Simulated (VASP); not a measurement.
TmI4:

```xyz
10
Lattice="0.0000 6.0249 6.0249 6.0249 0.0000 6.0249 6.0249 6.0249 0.0000" Properties=species:S:1:pos:R:3 pbc="T T T"
Tm    3.0124    3.0124    3.0124
Tm    9.0373    9.0373    9.0373
I     7.3052    7.3052    7.3052
I     4.7445    4.7445    7.3052
I     4.7445    7.3052    4.7445
I     7.3052    4.7445    4.7445
I     7.3052    7.3052    4.7445
I     4.7445    4.7445    4.7445
I     7.3052    4.7445    7.3052
I     4.7445    7.3052    7.3052
```

The cell was generated, and may not be a known phase.

- Program: VASP 6.6.1
- Task: relaxation of cell and atoms
- Functional: PBE
- Potentials or basis: VASP PAW PBE potentials, release 64 (Tm_3, I), 4f in core
- Cutoff: 500 eV
- k mesh: 3 × 3 × 3
- Occupations: gaussian, width 0.2 eV
- Spin: no spin polarisation

At the start: pressure 27.2 GPa; volume 43.74 Å³/atom.

How do energy, volume and symmetry change on relaxing?

Over 13 steps the energy falls by 3158.1 meV/atom and the volume is 78.43 Å³/atom (+79.3 %); space group Fm-3m (No. 225, to 0.1 Å) before and after.

Step by step:
```tsv
step	energy change (eV)	largest force (eV/Å)	pressure (GPa)	volume (Å³)
1	0.0000	13.5465	27.22	437.39
2	-28.9876	1.4155	-1.95	1096.55
3	-30.0412	1.4695	-1.35	751.94
4	-30.1001	1.3907	-1.60	786.10
5	-30.0791	1.4306	-1.47	766.46
6	-31.0618	0.8245	-0.22	704.84
7	-31.1871	0.3708	0.71	675.52
8	-31.1881	0.4091	0.64	677.68
9	-31.3342	0.2716	0.51	695.36
10	-31.5443	0.0676	0.36	750.27
11	-31.5582	0.1471	0.37	766.40
12	-31.5582	0.2259	-0.30	802.87
13	-31.5810	0.0455	0.01	784.28
```

Final structure:
```
Tm I
1.0
     0.00000    7.31948    7.31948
     7.31948    0.00000    7.31948
     7.31948    7.31948    0.00000
Tm I
2 8
Direct
  0.25000 0.25000 0.25000
  0.75000 0.75000 0.75000
  0.63776 0.63776 0.63776
  0.63776 0.63776 0.08672
  0.63776 0.08672 0.63776
  0.08672 0.63776 0.63776
  0.36224 0.36224 0.91328
  0.36224 0.36224 0.36224
  0.36224 0.91328 0.36224
  0.91328 0.36224 0.36224
```

Caveat: the volume moved by over 15 % at a fixed basis, so the end points are rough; the run has no spin polarisation; the relaxation stopped at a loose force limit of 0.08 eV/Å, so its end isn't a converged minimum.

The PBE cell relaxation behind this (10 atoms in its input) took 18 min (wall time) on one MPI rank of AMD EPYC 9R45 (Zen 5). The command was `mpirun -np 1 vasp_std > vasp.out`. The host was shared with other jobs, which can slow a run.
